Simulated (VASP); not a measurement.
Set up this calculation in VASP 6.6.1, as the native input.

* Task: electric field gradients
* Functional: PBE
* Potentials or basis: VASP PAW PBE potentials, release 64 (Rb_sv)
* Cutoff: 520 eV
* k mesh: 10 × 10 × 10
* Occupations: fermi-dirac, width 0.08 eV
* Spin: no spin polarisation
* Dipole correction: no
* Further INCAR settings: ALGO = Normal; EDIFF = 1e-08; NBANDS = 10

The structure of Rb lies in POSCAR:

```
Rb
1.0
    4.5621652346      0.0000000000      0.0000000000
    0.0000000000      4.5621652346      0.0000000000
    0.0000000000      0.0000000000      4.5621652346
Rb
1
Direct
    0.0000000000      0.0000000000      0.0000000000
```

This isn't the form of Rb at room conditions, which is bcc.

One way to write it, as run:

INCAR

```
SYSTEM = Rb
ALGO = Normal
EDIFF = 1E-8
ENCUT = 520
GGA = PE
ISIF = 2
ISMEAR = -1
LASPH = .True.
LCHARG = .False.
LEFG = .True.
LREAL = .False.
LWAVE = .False.
NBANDS = 10
NELM = 60
PREC = Accurate
SIGMA = 0.08
```

KPOINTS

```
k-points
0
Gamma
  10 10 10
  0 0 0
```

Potentials or basis: VASP PAW PBE potentials, release 64 (Rb_sv).

Run with:

```bash
$ cat potpaw_PBE.64/Rb_sv/POTCAR > POTCAR
$ mpirun -np 1 vasp_std > vasp.out
```

It gave:

The pressure is 0.1 GPa, the band gap on the k mesh is zero (an odd number of electrons rules out a gap without spin polarisation) and the largest electric field gradient by atom is under 0.05 V/Å² on every atom.

Run time: 57 s on 1 thread of Intel Xeon 8259CL, with other jobs on the host, peak memory 0.22 GiB.
